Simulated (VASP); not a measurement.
A run of VASP 6.6.1 is set up as follows.

File INCAR:

```
SYSTEM = Ni
PREC = Accurate
ENCUT = 520
EDIFF = 1E-6
ISMEAR = -1
SIGMA = 0.1
LREAL = .False.
LASPH = .True.
NELM = 60
ALGO = Normal
ISIF = 2
LWAVE = .False.
LCHARG = .False.
GGA = RE
NBANDS = 17
```

The input KPOINTS:

```
regular mesh
0
Gamma
  17 17 16
  0 0 0
```

Contents of POSCAR:

```
Ni
1.0
   -3.0430902882      3.0434257606      1.2574490542
    3.0434257606     -3.0430902882      1.2574490542
    1.5852610991      1.5852610991     -1.2568346359
Ni
2
Direct
    0.0000209121      0.9999790879      0.0000000000
    0.7499790879      0.2500209121      0.5000000000
```

Potentials or basis: VASP PAW PBE potentials, release 64 (Ni).

Launch:

```sh
$ cat potpaw_PBE.64/Ni/POTCAR > POTCAR
$ mpirun -np 1 vasp_std > vasp.out
```

Question: What does it give for the pressure?

Answer: -11.1 GPa.

Question: Estimate the band gap on the k mesh.

Answer: Zero (band 10 reaches 8.03 eV, above the bottom of band 11 at 7.41 eV).

Stress tensor (GPa, compression positive):
```
-11.29  -0.08  -0.02
 -0.08 -11.29  -0.02
 -0.02  -0.02 -10.81
```

Caveat: the PAW data sets were made with another functional, which shifts forces and pressure a little; the run has no spin polarisation. Spin polarisation is off, so any magnetic state and its effect on volume and gap are missing.

Run time: a run of the revPBE single point behind this (2 atoms in its input) needed 8.5 min (wall time) on one MPI rank of Intel Xeon Platinum 8259CL (Skylake/Cascade Lake). The host was shared with other jobs, which can slow a run.
